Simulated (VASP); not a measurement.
Fe:

```
CELL_PARAMETERS angstrom
0.00000 1.79750 1.79750
1.79750 0.00000 1.79750
1.79750 1.79750 0.00000
ATOMIC_POSITIONS crystal
Fe 0.00000 0.00000 0.00000
```

This isn't the form of Fe at room conditions, which is bcc.

Base run:

* Program: VASP 6.6.1
* Functional: PBE
* Potentials or basis: VASP PAW PBE potentials, release 64 (Fe)
* Cutoff: 520 eV
* k mesh: 13 × 13 × 13
* Occupations: fermi-dirac, width 0.05 eV
* Spin: no spin polarisation

Its results: band gap on the k mesh zero (bands 4 and 5 overlap by 1.52 eV); pressure -26.6 GPa.

Question: The run is repeated on the same cell with these changes: k mesh from 13 × 13 × 13 to 7 × 7 × 7. What comes out?

Answer: Band gap on the k mesh zero (bands 4 and 5 overlap by 1.36 eV); pressure -25.9 GPa.

Caveats: some runs use coarse meshes; the run has no spin polarisation; the cell stands under tension (at least some runs).

Run times: of two timed runs behind this (PBE single point), the shorter took 3.8 s of wall time and the longer 7.2 s, on one MPI rank of AMD EPYC 9R14 (Zen 4). Launch command: `mpirun -np 1 vasp_std > vasp.out`. The hosts were shared with other jobs, which can slow a run.
